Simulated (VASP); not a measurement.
# Hf (Im-3m) in VASP: single point with PBE0

Aim: the single point of Hf with PBE0.

All numbers are computed with VASP 6.6.1; they aren't measurements. Logs are shortened: lines on timing, memory, paths and dates and some standing lists are left out, and cuts for length are marked.

### Step 1. The cell of the first run

It takes space group Im-3m (No. 229, cubic). Conventional cell: a = 3.610 Å, b = 3.610 Å, c = 3.610 Å, α = 90.00°, β = 90.00°, γ = 90.00°. Within 4.1 Å of Hf (site symmetry m-3m) lie 14 Hf at 3.13 to 3.61 Å.

This isn't the form of Hf at room conditions, which is hcp.

### Step 2. Single point, PBE0, non-collinear spin, zero start, spin-orbit coupling

POSCAR

```
Hf
1.0
   -1.8050000000      1.8050000000      1.8050000000
    1.8050000000     -1.8050000000      1.8050000000
    1.8050000000      1.8050000000     -1.8050000000
Hf
1
Direct
    0.0000000000      0.0000000000      0.0000000000
```

INCAR.step1

```
  PREC = Accurate
  ENCUT = 520
  EDIFF = 1E-5
  ISMEAR = -1
  SIGMA = 0.05
  LREAL = F
  LASPH = T
  NELM = 150
  ALGO = Normal
  ISIF = 2
  LWAVE = T
  LCHARG = F
  MAGMOM = 0 0 0
  LORBIT = 11
  LSORBIT = T
  GGA_COMPAT = F
  LORBMOM = T
  LMAXMIX = 4
  GGA = PE
  NBANDS = 21
```

INCAR.step2

```
  PREC = Accurate
  ENCUT = 520
  EDIFF = 1E-7
  ISMEAR = -1
  SIGMA = 0.05
  LREAL = F
  LASPH = T
  NELM = 150
  ALGO = Normal
  ISIF = 2
  LWAVE = F
  LCHARG = F
  MAGMOM = 0 0 0
  LORBIT = 11
  LSORBIT = T
  GGA_COMPAT = F
  LORBMOM = T
  LMAXMIX = 4
  GGA = PE
  LHFCALC = T
  AEXX = 0.25
  PRECFOCK = Normal
  ISTART = 1
  NBANDS = 21
```

KPOINTS

```
Automatic mesh
0
Gamma
  4 4 4
```

Potentials or basis: VASP PAW PBE potentials, release 64 (Hf_pv).

Started as:

```console
$ cat potpaw_PBE.64/Hf_pv/POTCAR > POTCAR
$ cp INCAR.step1 INCAR
$ mpirun -np 1 vasp_ncl > vasp.out
$ cp INCAR.step2 INCAR
$ mpirun -np 1 vasp_ncl > vasp.out
```

OUTCAR:

```text
PREC = Accurate
   ENCUT = 520
   EDIFF = 1E-7
   ISMEAR = -1
   LREAL = F
   LASPH = T
   NELM = 150
   ISIF = 2
   LORBIT = 11
   LSORBIT = T
   GGA = PE
   LHFCALC = T
   AEXX = 0.25
   PRECFOCK = Normal
   ISTART = 1

 ion  position               nearest neighbor table
   1  0.000  0.000  0.000-

  LATTYP: Found a body centered cubic cell.
 ALAT       =     3.6100000000

  Lattice vectors:

 A1 = (  -1.8050000000,   1.8050000000,   1.8050000000)
 A2 = (   1.8050000000,  -1.8050000000,   1.8050000000)
 A3 = (   1.8050000000,   1.8050000000,  -1.8050000000)

Analysis of symmetry for initial positions (statically):
=====================================================================
 Subroutine PRICEL returns:
 Original cell was already a primitive cell.

 Routine SETGRP: Setting up the symmetry group for a
 body centered cubic supercell.

 Subroutine GETGRP returns: Found 48 space group operations
 (whereof 48 operations were pure point group operations)
 out of a pool of 48 trial point group operations.

The static configuration has the point symmetry O_h .

Analysis of symmetry for dynamics (positions and initial velocities):
=====================================================================
 Subroutine PRICEL returns:
 Original cell was already a primitive cell.

 Routine SETGRP: Setting up the symmetry group for a
 body centered cubic supercell.

 Subroutine GETGRP returns: Found 48 space group operations
 (whereof 48 operations were pure point group operations)
 out of a pool of 48 trial point group operations.

The dynamic configuration has the point symmetry O_h .

Analysis of structural, dynamic, and magnetic symmetry:
=====================================================================
 Subroutine PRICEL returns:
 Original cell was already a primitive cell.

 Routine SETGRP: Setting up the symmetry group for a
 body centered cubic supercell.

 Subroutine GETGRP returns: Found 48 space group operations
 (whereof 48 operations were pure point group operations)
 out of a pool of 48 trial point group operations.

The overall configuration has the point symmetry O_h .

 Subroutine INISYM returns: Found 48 space group operations
 (whereof 48 operations are pure point group operations),
 and found     1 'primitive' translations

----------------------------------------------------------------------------------------

                                     Primitive cell

  volume of cell :      23.5229

  direct lattice vectors                    reciprocal lattice vectors
    -1.805000000  1.805000000  1.805000000     0.000000000  0.277008310  0.277008310
     1.805000000 -1.805000000  1.805000000     0.277008310  0.000000000  0.277008310
     1.805000000  1.805000000 -1.805000000     0.277008310  0.277008310  0.000000000

  length of vectors
     3.126351708  3.126351708  3.126351708     0.391748909  0.391748909  0.391748909

  position of ions in fractional coordinates (direct lattice)
     0.000000000  0.000000000  0.000000000

  ion indices of the primitive-cell ions
   primitive index   ion index
                 1           1

----------------------------------------------------------------------------------------

 KPOINTS: Automatic mesh

Automatic generation of k-mesh.
 Grid dimensions read from file:
 generate k-points for:    4    4    4

 Generating k-lattice:

  Cartesian coordinates                     Fractional coordinates (reciprocal lattice)
     0.000000000  0.069252078  0.069252078     0.250000000  0.000000000  0.000000000
     0.069252078  0.000000000  0.069252078     0.000000000  0.250000000  0.000000000
     0.069252078  0.069252078  0.000000000     0.000000000  0.000000000  0.250000000

  Length of vectors
     0.097937227  0.097937227  0.097937227

  Shift w.r.t. Gamma in fractional coordinates (k-lattice)
     0.000000000  0.000000000  0.000000000

 Subroutine IBZKPT returns following result:
 ===========================================

 Found      8 irreducible k-points:

 Following reciprocal coordinates:
            Coordinates               Weight
  0.000000  0.000000  0.000000      1.000000
  0.250000  0.000000  0.000000     12.000000
  0.500000  0.000000  0.000000      6.000000
  0.250000  0.250000  0.000000     24.000000
  0.250000  0.250000  0.250000      2.000000
 -0.250000  0.250000  0.250000      6.000000
  0.500000  0.500000  0.250000     12.000000
  0.500000  0.500000  0.500000      1.000000
   k-points           NKPTS =      8   k-points in BZ     NKDIM =     64   number of bands    NBANDS=     21
   number of dos      NEDOS =    301   number of ions     NIONS =      1
   total plane-waves  NPLWV =  13824
   dimension x,y,z NGX =    24 NGY =   24 NGZ =   24
   dimension x,y,z NGXF=    48 NGYF=   48 NGZF=   48
   ions per type =               1
   NGX,Y,Z   is equivalent  to a cutoff of  12.76, 12.76, 12.76 a.u.
   NGXF,Y,Z  is equivalent  to a cutoff of  25.52, 25.52, 25.52 a.u.
 SYSTEM =  unknown system
   PREC   = accura    normal or accurate (medium, high low for compatibility)
   ISTART =      1    job   : 0-new  1-cont  2-samecut
   ICHARG =      0    charge: 1-file 2-atom 10-const
   ISPIN  =      1    spin polarized calculation?
   LNONCOLLINEAR =      T non collinear calculations
   LSORBIT =      T    spin-orbit coupling
   LASPH  =      T    aspherical Exc in radial PAW
   ENCUT  =  520.0 eV  38.22 Ry    6.18 a.u.   5.81  5.81  5.81*2*pi/ulx,y,z
   NELM   =    150;   NELMIN=  2; NELMDL=  0     # of ELM steps
   EDIFF  = 0.1E-06   stopping-criterion for ELM
   LREAL  =      F    real-space projection
   EDIFFG = 0.1E-05   stopping-criterion for IOM
   NSW    =      0    number of steps for IOM
   IBRION =     -1    ionic relax: 0-MD 1-quasi-New 2-CG
   NFREE  =      0    steps in history (QN), initial steepest desc. (CG)
   ISIF   =      2    stress and relaxation
   ISYM   =      3    0-nonsym 1-usesym 2-fastsym
   POTIM  = 0.5000    time-step for ionic-motion
   TEBEG  =    0.0;   TEEND  =   0.0 temperature during run
   PSTRESS=    0.0 pullay stress
   NELECT =      10.0000    total number of electrons
   NUPDOWN=      -1.0000    fix difference up-down
   EMIN   =  10.00;   EMAX   =-10.00  energy-range for DOS
   EFERMI =   0.00;   METHOD = LEGACY
   ISMEAR =    -1;   SIGMA  =   0.05  broadening in eV -4-tet -1-fermi 0-gaus
   EFERMI_NEDOS =   21; number of points for ismear=-14 and -15
   IALGO  =     38    algorithm
   IMIX   =      1    mixing-type and parameters
     AMIX     =   0.40;   BMIX     =  1.00
     AMIX_MAG =   1.60;   BMIX_MAG =  1.00
  volume/ion in A,a.u.               =      23.52       158.74
  Fermi-wavevector in a.u.,A,eV,Ry     =   1.230961  2.326179 20.616432  1.515265
  Thomas-Fermi vector in A             =   2.365789
   LORBIT       =     11    0 simple, 1 ext, 2 COOP (PROOUT), +10 PAW based schemes
   GGA     = PE    functional components
   LHFCALC =     T    Hartree Fock is set to
   PRECFOCK=normal    Normal, Fast or Accurate (Low or Medium for compatibility)
   ENCUT4O =  -1.0   cutoff for four orbital integrals eV
   NKREDX  =     1    reduce k-point grid by
   NKREDY  =     1    reduce k-point grid by
   NKREDZ  =     1    reduce k-point grid by
   AEXX    =    0.2500 exact exchange contribution
   HFSCREEN=    0.0000 screening length (either q_TF or 0.3 A-1)
   HFSCREENC=   0.0000 screening length for correlation (either q_TF or 0.3 A-1)
   ENCUTFOCK=  -1.0 apply spherical cutoff to Coloumb kernel
   IVDW    =     0    specifies the selected vdW correction
   LEPSILON=     F    determine dielectric tensor
   LRPA    =     F    only Hartree local field effects (RPA)
  energy-cutoff  :      520.00
  volume of cell :       23.52
 maximum number of plane-waves:      1364
  NGX = 18; NGY = 18; NGZ = 18

 number of electron      10.0000001 magnetization       0.0000001     -0.0000008      0.0000355

 number of electron      10.0000001 magnetization      -0.0000002     -0.0000004      0.0002910

 number of electron      10.0000001 magnetization       0.0000230      0.0000611      0.0943721

 Free energy of the ion-electron system (eV)
  ---------------------------------------------------
  ext. energy  EPLUGINS =         0.00000000
  ---------------------------------------------------
  free energy    TOTEN  =       -12.77064837 eV

  energy without entropy =      -12.75786468  energy(sigma->0) =      -12.76425653

 E-fermi :   4.2959     XC(G=0):  -8.7117

 val. band max:        3.6266402286   @ k =   0.2500   0.2500   0.0000
 cond. band min:       4.3127859943   @ k =   0.2500   0.2500   0.0000
 fundamental gap:      0.6861457657
 Fermi energy:         4.2958952589

 k-point     1 :       0.0000    0.0000    0.0000
  band No.  band energies     occupation
      1     -33.5746      1.00000
      2     -33.5357      1.00000
      3     -26.2714      1.00000
      4     -26.2597      1.00000
      5     -26.2366      1.00000
      6     -26.2250      1.00000
[... 13 lines left out ...]
     20      18.4053      0.00000
     21      18.4578      0.00000

 k-point     2 :       0.2500    0.0000    0.0000
  band No.  band energies     occupation
      1     -33.6945      1.00000
      2     -33.6536      1.00000
      3     -26.6292      1.00000
      4     -26.5934      1.00000
      5     -26.3368      1.00000
      6     -26.3003      1.00000
[... 13 lines left out ...]
     20      18.4263      0.00000
     21      18.9798      0.00000
[... 103 lines left out ...]
      5     -26.6485      1.00000
      6     -26.6440      1.00000
[... 13 lines left out ...]
     20      14.4326      0.00000
     21      16.8680      0.00000

 k-point     8 :       0.5000    0.5000    0.5000
  band No.  band energies     occupation
      1     -33.9345      1.00000
      2     -33.8878      1.00000
      3     -26.9158      1.00000
      4     -26.9025      1.00000
      5     -26.8739      1.00000
      6     -26.8607      1.00000
[... 13 lines left out ...]
     20      12.4700      0.00000
     21      12.4892      0.00000

------------------------ aborting loop because EDIFF is reached ----------------------------------------

  FORCE on cell =-STRESS in cart. coord.  units (eV):
  Direction    XX          YY          ZZ          XY          YZ          ZX
  --------------------------------------------------------------------------------------
  -------------------------------------------------------------------------------------
  Total       -0.9030641     -0.9030641     -0.9030641      0.0000000     -0.0000000      0.0000000
  in kB      -61.5088435    -61.5088435    -61.5088435      0.0000000     -0.0000000      0.0000000
  external PRESSURE =     -61.5088435 kB  Pullay stress =       0.0000000 kB

 VOLUME and BASIS-vectors are now :
 -----------------------------------------------------------------------------
  energy-cutoff  :      520.00
  volume of cell :       23.52
      direct lattice vectors                 reciprocal lattice vectors
    -1.805000000  1.805000000  1.805000000     0.000000000  0.277008310  0.277008310
     1.805000000 -1.805000000  1.805000000     0.277008310  0.000000000  0.277008310
     1.805000000  1.805000000 -1.805000000     0.277008310  0.277008310  0.000000000

 POSITION                                       TOTAL-FORCE (eV/Angst)
 -----------------------------------------------------------------------------------
      0.00000      0.00000      0.00000        -0.000000     -0.000000     -0.000000
 -----------------------------------------------------------------------------------
    total drift:                               -0.000000     -0.000000     -0.000000

  FREE ENERGIE OF THE ION-ELECTRON SYSTEM (eV)
  ---------------------------------------------------
  free  energy   TOTEN  =       -12.7706483718 eV

  energy  without entropy=      -12.7578646802  energy(sigma->0) =      -12.76425653

 orbital moment (x)

 # of ion     p       d       tot
 ----------------------------------------
  1         0.000  -0.000   0.000
 ----------------------------------------
            0.000  -0.000   0.000

 orbital moment (y)

 # of ion     p       d       tot
 ----------------------------------------
  1        -0.000  -0.000  -0.000
 ----------------------------------------
           -0.000  -0.000  -0.000

 orbital moment (z)

 # of ion     p       d       tot
 ----------------------------------------
  1         0.001  -0.014  -0.013
 ----------------------------------------
            0.001  -0.014  -0.013

 Spin-Orbit-Coupling matrix elements

 Ion:    1  E_soc:     -1.3241841
 l=   1
     0.0000000    -0.2126448    -0.2126448
    -0.2126448     0.0000000    -0.2126448
    -0.2126448    -0.2126448     0.0000000
 l=   2
     0.0000000    -0.0016905     0.0000000    -0.0016905    -0.0063622
    -0.0016905     0.0000000    -0.0047715    -0.0016905    -0.0015905
     0.0000000    -0.0047715     0.0000000    -0.0047714     0.0000000
    -0.0016905    -0.0016905    -0.0047714     0.0000000    -0.0015905
    -0.0063622    -0.0015905     0.0000000    -0.0015905     0.0000000
 l=   3
     0.0000000     0.0000000     0.0000000     0.0000000     0.0000000     0.0000000     0.0000000
     0.0000000     0.0000000     0.0000000     0.0000000     0.0000000     0.0000000     0.0000000
     0.0000000     0.0000000     0.0000000     0.0000000     0.0000000     0.0000000     0.0000000
     0.0000000     0.0000000     0.0000000     0.0000000     0.0000000     0.0000000     0.0000000
     0.0000000     0.0000000     0.0000000     0.0000000     0.0000000     0.0000000     0.0000000
     0.0000000     0.0000000     0.0000000     0.0000000     0.0000000     0.0000000     0.0000000
     0.0000000     0.0000000     0.0000000     0.0000000     0.0000000     0.0000000     0.0000000

 total charge

# of ion       s       p       d       tot
------------------------------------------
    1        0.379   6.457   1.465   8.302

 magnetization (x)

# of ion       s       p       d       tot
------------------------------------------
    1       -0.000   0.000   0.000   0.000

 magnetization (y)

# of ion       s       p       d       tot
------------------------------------------
    1        0.000  -0.000  -0.000  -0.000

 magnetization (z)

# of ion       s       p       d       tot
------------------------------------------
    1       -0.000   0.000  -0.000  -0.000
```

Run time: 13 min. Hardware: 1 thread of AMD EPYC 7R13 (Zen 3), shared host; peak memory 0.18 GiB.

What came out:

```yaml
Free_energy: -12.7706 eV
Pressure: -6.2 GPa
Net_moment: 0.09 μB per cell
Valence_electrons_inside_the_program's_atomic_spheres: Hf 8.30
```

Moments on the atoms (μB; x, y, z):
```
Hf  0.00 0.00 0.00
```

Caveat: the k points lie up to 0.62 Å⁻¹ apart; a moment this small can come from the mesh or the smearing; the PAW data sets were made with another functional, which shifts forces and pressure a little.
